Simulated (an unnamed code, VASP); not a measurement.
## Two plane-wave programs on WSe2

```
W Se
1.0
     3.31794    0.00000    0.00000
    -1.65897    2.87342    0.00000
     0.00000    0.00000   16.65814
W Se
1 2
Direct
  0.01507 0.01507 0.00000
  0.33333 0.66667 0.09979
  0.33333 0.66667 0.90021
```

Change from the starting cell: all W atoms moved -0.050 Å, as atom 1 towards its neighbour atom 1 (W) at 3.318 Å.

Alike in both runs: task single point; functional PBEsol; dispersion D3(BJ); k mesh 12 × 12 × 2; occupations gaussian, width 0.05 eV; no spin polarisation.

```csv
,VASP,unnamed code
version,VASP 6.6.1,unnamed code
potentials or method,"VASP PAW PBE potentials, release 64 (W_sv, Se)","scalar-relativistic, plane waves, PAW"
plane-wave cutoff (eV),520,420
valence electrons in the cell,26,46
```

VASP gave:

* gap on the k mesh at the Fermi level (eV): 1.51
* least direct gap on the mesh (eV): 1.51
* rms of the force components (eV/Å): 0.377

**Question.** Estimate the unnamed code's values.

**Answer.** gap on the k mesh at the Fermi level (eV): 1.52; least direct gap on the mesh (eV): 1.52; rms of the force components (eV/Å): 0.380.

VASP's potentials were made for PBE, not for PBEsol. Atom by atom the forces differ by 0.027 eV/Å (rms over components). VASP's potentials hold 26 valence electrons a cell and the unnamed code's 46, so a difference there can come from the potentials and not from the codes. The unnamed code's warnings: xc potential rough in thin density.

Neither program's run includes spin-orbit coupling.

Time and hardware:

|  | VASP | unnamed code |
| --- | --- | --- |
| wall time | not given | 70 s |
| run on | 1 core | 1 thread |
| processor | Intel Xeon 8259CL | Arm Neoverse V1 |
| launch command | `mpirun -np 1 vasp_std > vasp.out` | `dft run input.yaml --threads 1 --pin off --max-ram 2560MiB --backend cpu --events-out ev --progress --plain --runs-dir out` |

Each run was timed once on a host shared with other jobs, which can slow it. A time includes anything else that the run computed. The unnamed code was a development build. These times show the scale of the cost.
